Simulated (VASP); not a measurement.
# SiO2 (R32) in VASP: relaxation of cell and atoms with r2SCAN

Aim: the relaxation of cell and atoms of SiO2 with r2SCAN.

Program: VASP 6.6.1. These are calculated values, not measurements. Logs are shortened: lines on timing, memory, paths and dates and some standing lists are left out, and cuts for length are marked.

## Step 1: The cell of the first run

It takes space group R32 (No. 155, trigonal). Conventional cell: a = 7.951 Å, b = 7.951 Å, c = 7.850 Å, α = 90.00°, β = 90.00°, γ = 120.00°. Si (site symmetry 2) has 4 O at 1.61 to 1.62 Å within 2.1 Å. Within 2.1 Å of O (site symmetry 2) lie 2 Si at 1.61 Å. Within 2.2 Å of O (site symmetry 2) lie 2 Si at 1.62 Å.

## Step 2: Relaxation of cell and atoms, r2SCAN

File POSCAR:

```
SiO2
1.0
    3.9755720963      2.2952976200      2.6165425814
   -3.9755720963      2.2952976200      2.6165425814
    0.0000000000     -4.5905952400      2.6165425814
Si O
3 6
Direct
    0.2843290800      0.5000000000      0.7156709200
    0.5000000000      0.7156709200      0.2843290800
    0.7156709200      0.2843290800      0.5000000000
    0.3335183350      0.6664816650      0.0000000000
    0.6664816650      0.0000000000      0.3335183350
    0.0000000000      0.3335183350      0.6664816650
    0.6905117700      0.5000000000      0.3094882300
    0.5000000000      0.3094882300      0.6905117700
    0.3094882300      0.6905117700      0.5000000000
```

File INCAR.step1:

```
SYSTEM = SiO2
ALGO = Normal
EDIFF = 1E-7
EDIFFG = -0.005
EFERMI = MIDGAP
ENCUT = 690
GGA_COMPAT = .FALSE.
IBRION = 2
ISIF = 3
ISMEAR = 0
KPAR = 8
LASPH = .TRUE.
LCHARG = .FALSE.
LMIXTAU = .TRUE.
LREAL = .FALSE.
LWAVE = .FALSE.
METAGGA = R2SCAN
NELM = 120
NELMIN = 4
NSW = 60
PREC = Accurate
SIGMA = 0.03
```

File INCAR.step3:

```
SYSTEM = SiO2
ALGO = Normal
EDIFF = 1E-7
EFERMI = MIDGAP
ENCUT = 690
GGA_COMPAT = .FALSE.
ISIF = 2
ISMEAR = 0
KPAR = 8
LASPH = .TRUE.
LCHARG = .FALSE.
LMIXTAU = .TRUE.
LREAL = .FALSE.
LWAVE = .FALSE.
METAGGA = R2SCAN
NELM = 120
PREC = Accurate
SIGMA = 0.03
```

File KPOINTS:

```
k-points
0
Gamma
  5 5 5
```

Potentials or basis: VASP PAW PBE potentials, release 64 (Si_GW, O_GW).

Launch:

```
$ cat potpaw_PBE.64/Si_GW/POTCAR potpaw_PBE.64/O_GW/POTCAR > POTCAR
$ cp INCAR.step1 INCAR
$ cp POSCAR.step1 POSCAR
$ mpirun -np 8 vasp_std > vasp.out
$ cp CONTCAR POSCAR
$ mpirun -np 8 vasp_std > vasp.out
$ cp CONTCAR POSCAR
$ cp INCAR.step3 INCAR
$ mpirun -np 8 vasp_std > vasp.out
```

OUTCAR:

```text
SYSTEM = SiO2
   EDIFF = 1E-7
   EFERMI = MIDGAP
   ENCUT = 690
   ISIF = 2
   ISMEAR = 0
   LASPH = .TRUE.
   LREAL = .FALSE.
   METAGGA = R2SCAN
   NELM = 120
   PREC = Accurate

 Found     19 irreducible k-points:

 Following reciprocal coordinates:
            Coordinates               Weight
  0.000000  0.000000  0.000000      1.000000
  0.200000  0.000000 -0.000000      6.000000
  0.400000  0.000000 -0.000000      6.000000
  0.200000  0.200000 -0.000000      6.000000
  0.400000  0.200000 -0.000000     12.000000
 -0.400000  0.200000  0.000000     12.000000
   k-points           NKPTS =     19   k-points in BZ     NKDIM =     19   number of bands    NBANDS=     29
   number of dos      NEDOS =    301   number of ions     NIONS =      9
   total plane-waves  NPLWV = 110592
   dimension x,y,z NGX =    48 NGY =   48 NGZ =   48
   dimension x,y,z NGXF=    96 NGYF=   96 NGZF=   96
   ions per type =               3   6
   NGX,Y,Z   is equivalent  to a cutoff of  15.10, 15.10, 15.10 a.u.
   NGXF,Y,Z  is equivalent  to a cutoff of  30.19, 30.19, 30.19 a.u.
 SYSTEM =  SiO2
   PREC   = accura    normal or accurate (medium, high low for compatibility)
   ISTART =      0    job   : 0-new  1-cont  2-samecut
   ICHARG =      2    charge: 1-file 2-atom 10-const
   ISPIN  =      1    spin polarized calculation?
   LNONCOLLINEAR =      F non collinear calculations
   LSORBIT =      F    spin-orbit coupling
   LASPH  =      T    aspherical Exc in radial PAW
   ENCUT  =  690.0 eV  50.71 Ry    7.12 a.u.  11.32 11.32 11.32*2*pi/ulx,y,z
   NELM   =    120;   NELMIN=  2; NELMDL=  0     # of ELM steps
   EDIFF  = 0.1E-06   stopping-criterion for ELM
   LREAL  =      F    real-space projection
   EDIFFG = 0.1E-05   stopping-criterion for IOM
   NSW    =      0    number of steps for IOM
   IBRION =     -1    ionic relax: 0-MD 1-quasi-New 2-CG
   NFREE  =      0    steps in history (QN), initial steepest desc. (CG)
   ISIF   =      2    stress and relaxation
   ISYM   =      2    0-nonsym 1-usesym 2-fastsym
   POTIM  = 0.5000    time-step for ionic-motion
   TEBEG  =    0.0;   TEEND  =   0.0 temperature during run

   SCALEE = 1.0000    scale energy and forces
   PSTRESS=    0.0 pullay stress
   NELECT =      48.0000    total number of electrons
   NUPDOWN=      -1.0000    fix difference up-down
   EMIN   =  10.00;   EMAX   =-10.00  energy-range for DOS
   EFERMI =   0.00;   METHOD = MIDGAP
   ISMEAR =     0;   SIGMA  =   0.03  broadening in eV -4-tet -1-fermi 0-gaus
   EFERMI_NEDOS =   21; number of points for ismear=-14 and -15
   IALGO  =     38    algorithm
   IMIX   =      4    mixing-type and parameters
     AMIX     =   0.40;   BMIX     =  1.00
     AMIX_MAG =   1.60;   BMIX_MAG =  1.00
  volume/ion in A,a.u.               =      15.94       107.54
  Fermi-wavevector in a.u.,A,eV,Ry     =   1.136623  2.147906 17.577534  1.291912
  Thomas-Fermi vector in A             =   2.273328
   LORBIT       =      0    0 simple, 1 ext, 2 COOP (PROOUT), +10 PAW based schemes
   METAGGA = R2SCAN    functional components
   LHFCALC =     F    Hartree Fock is set to
   AEXX    =    0.0000 exact exchange contribution
   IVDW    =     0    specifies the selected vdW correction
   LEPSILON=     F    determine dielectric tensor
   LRPA    =     F    only Hartree local field effects (RPA)

   CSHIFT  =0.1000    complex shift for real part using Kramers Kronig

   OMEGAMAX=  -1.0    maximum frequency
 non-spin polarized calculation
 Gauss-broadening in eV      SIGMA  =   0.03
  energy-cutoff  :      690.00
  volume of cell :      143.42
 maximum number of plane-waves:      5927
 NGX is ok and might be reduce to    48
   NGX = 23   NGY = 23   NGZ = 23

 number of electron      48.0000010 magnetization

 Free energy of the ion-electron system (eV)
  ---------------------------------------------------
  ext. energy  EPLUGINS =         0.00000000
  ---------------------------------------------------
  free energy    TOTEN  =       -89.22980133 eV

  energy without entropy =      -89.22980133  energy(sigma->0) =      -89.22980133

 E-fermi :   1.7672     XC(G=0):  -8.1465

 val. band max:       -1.4091195355   @ k =   0.2000   0.2000   0.2000
 cond. band min:       4.9436071709   @ k =   0.0000   0.0000   0.0000
 fundamental gap:      6.3527267064
 Fermi energy:         1.7672438177

 k-point     1 :       0.0000    0.0000    0.0000
  band No.  band energies     occupation
      1     -21.7763      2.00000
      2     -20.2242      2.00000
      3     -20.2242      2.00000
      4     -19.8195      2.00000
      5     -19.6694      2.00000
      6     -19.6694      2.00000
[... 21 lines left out ...]
     28       9.0590      0.00000
     29       9.0590      0.00000

 k-point     2 :       0.2000    0.0000   -0.0000
  band No.  band energies     occupation
      1     -21.7094      2.00000
      2     -20.5033      2.00000
      3     -20.0503      2.00000
      4     -19.8012      2.00000
      5     -19.7091      2.00000
      6     -19.6276      2.00000
[... 21 lines left out ...]
     28       9.1525      0.00000
     29       9.2858      0.00000

 k-point     3 :       0.4000    0.0000   -0.0000
  band No.  band energies     occupation
      1     -21.5658      2.00000
      2     -20.7760      2.00000
      3     -19.9885      2.00000
      4     -19.7597      2.00000
      5     -19.7184      2.00000
      6     -19.6212      2.00000
[... 21 lines left out ...]
     28       9.1540      0.00000
     29       9.7794      0.00000

 k-point     4 :       0.2000    0.2000   -0.0000
  band No.  band energies     occupation
      1     -21.6166      2.00000
      2     -20.7095      2.00000
      3     -19.9769      2.00000
      4     -19.7568      2.00000
      5     -19.7527      2.00000
      6     -19.6033      2.00000
[... 21 lines left out ...]
     28       9.0787      0.00000
     29       9.4515      0.00000

 k-point     5 :       0.4000    0.2000   -0.0000
  band No.  band energies     occupation
      1     -21.4760      2.00000
      2     -20.8654      2.00000
      3     -20.0477      2.00000
      4     -19.7692      2.00000
      5     -19.6836      2.00000
      6     -19.6105      2.00000
[... 21 lines left out ...]
     28       9.0768      0.00000
     29       9.5487      0.00000

 k-point     6 :      -0.4000    0.2000    0.0000
  band No.  band energies     occupation
      1     -21.5310      2.00000
      2     -20.7148      2.00000
      3     -20.1505      2.00000
      4     -19.7796      2.00000
      5     -19.6548      2.00000
      6     -19.6296      2.00000
[... 21 lines left out ...]
     28       9.1201      0.00000
     29       9.4967      0.00000

 [... further k-points ...]

------------------------ aborting loop because EDIFF is reached ----------------------------------------

  FORCE on cell =-STRESS in cart. coord.  units (eV):
  Direction    XX          YY          ZZ          XY          YZ          ZX
  --------------------------------------------------------------------------------------
  -------------------------------------------------------------------------------------
  Total        0.0180729      0.0180729     -0.0124753      0.0000000      0.0000000      0.0000000
  in kB        0.2018938      0.2018938     -0.1393624      0.0000000      0.0000000      0.0000000
  external PRESSURE =       0.0881417 kB  Pullay stress =       0.0000000 kB

 VOLUME and BASIS-vectors are now :
 -----------------------------------------------------------------------------
  energy-cutoff  :      690.00
  volume of cell :      143.42
      direct lattice vectors                 reciprocal lattice vectors
     3.975876715  2.295473492  2.619146262     0.125758427  0.072606661  0.127267934
    -3.975876715  2.295473492  2.619146262    -0.125758427  0.072606661  0.127267934
     0.000000000 -4.590946983  2.619146262     0.000000000 -0.145213323  0.127267934

 POSITION                                       TOTAL-FORCE (eV/Angst)
 -----------------------------------------------------------------------------------
     -0.85717     -1.48466      3.92872         0.000761      0.001317     -0.000000
     -0.85717      1.48466      3.92872         0.000761     -0.001317     -0.000000
      1.71434      0.00000      3.92872        -0.001521     -0.000000      0.000000
     -1.32088      2.29547      2.61915        -0.000605     -0.000000     -0.000000
      2.64838     -0.00382      2.61915         0.000303      0.000524     -0.000000
     -1.32750     -2.29165      2.61915         0.000303     -0.000524     -0.000000
      0.75726      1.31161      3.92872        -0.001237     -0.002143     -0.000000
      0.75726     -1.31161      3.92872        -0.001237      0.002143     -0.000000
     -1.51452      0.00000      3.92872         0.002474     -0.000000      0.000000
 -----------------------------------------------------------------------------------
    total drift:                                0.000000      0.000000     -0.000000

  FREE ENERGIE OF THE ION-ELECTRON SYSTEM (eV)
  ---------------------------------------------------
  free  energy   TOTEN  =       -89.2298013315 eV

  energy  without entropy=      -89.2298013315  energy(sigma->0) =      -89.22980133
```

Run time: 35 min. Hardware: 8 MPI ranks of Intel Xeon Platinum 8375C at 2.90GHz (Ice Lake), shared host; peak memory 0.47 GiB.

What came out:

```
Free energy                           : -89.2298 eV
Relaxed volume                        : 15.94 Å³/atom
Relaxed cell                          : a = 5.286 Å, b = 5.286 Å, c = 5.286 Å, α = 97.57°, β = 97.57°, γ = 97.57°
Space group after relaxing (to 0.1 Å) : R32 (No. 155)
Energy gained by relaxing             : 0.0 meV/atom
Ionic steps                           : 12
Pressure after relaxing               : 0.0 GPa
Band gap on the k mesh                : 6.35 eV (least direct gap 6.38 eV)
```

Forces in eV/Å, atoms in the order of the input:
```
Si   0.001  0.001  0.000
Si   0.001 -0.001  0.000
Si  -0.002  0.000  0.000
O   -0.001  0.000  0.000
O    0.000  0.001  0.000
O    0.000 -0.001  0.000
O   -0.001 -0.002  0.000
O   -0.001  0.002  0.000
O    0.002  0.000  0.000
```

Step by step:
```
step  energy change (eV)  largest force (eV/Å)  pressure (GPa)  volume (Å³)
   1              0.0000                0.0400            0.07       143.26
   2              0.0004                0.1388           -0.06       143.41
   3             -0.0001                0.0181            0.03       143.30
   4             -0.0001                0.0126           -0.01       143.37
   5             -0.0001                0.0107           -0.03       143.40
   6             -0.0001                0.0101            0.04       143.38
   7             -0.0002                0.0075            0.02       143.38
   8             -0.0002                0.0081            0.03       143.40
   9             -0.0002                0.0079            0.03       143.40
  10             -0.0002                0.0071           -0.02       143.45
  11             -0.0002                0.0029            0.00       143.42
  12             -0.0004                0.0025            0.01       143.42
```

Final structure:
```
CELL_PARAMETERS angstrom
3.97588 2.29547 2.61915
-3.97588 2.29547 2.61915
0.00000 -4.59095 2.61915
ATOMIC_POSITIONS crystal
Si 0.28441 0.50000 0.71559
Si 0.50000 0.71559 0.28441
Si 0.71559 0.28441 0.50000
O 0.33389 0.66611 0.00000
O 0.66611 0.00000 0.33389
O 0.00000 0.33389 0.66611
O 0.69046 0.50000 0.30954
O 0.50000 0.30954 0.69046
O 0.30954 0.69046 0.50000
```

Levels at points of the mesh, in eV from the valence-band top:
```csv
k point,band 22,band 23,band 24,band 25,band 26,band 27
"(0.00, 0.00, 0.00)",-0.37,-0.37,-0.03,6.35,9.90,10.26
```

Caveat: the PAW data sets were made with another functional, which shifts forces and pressure a little; an odd mesh through Γ misses points on the zone boundary, where band edges can lie.
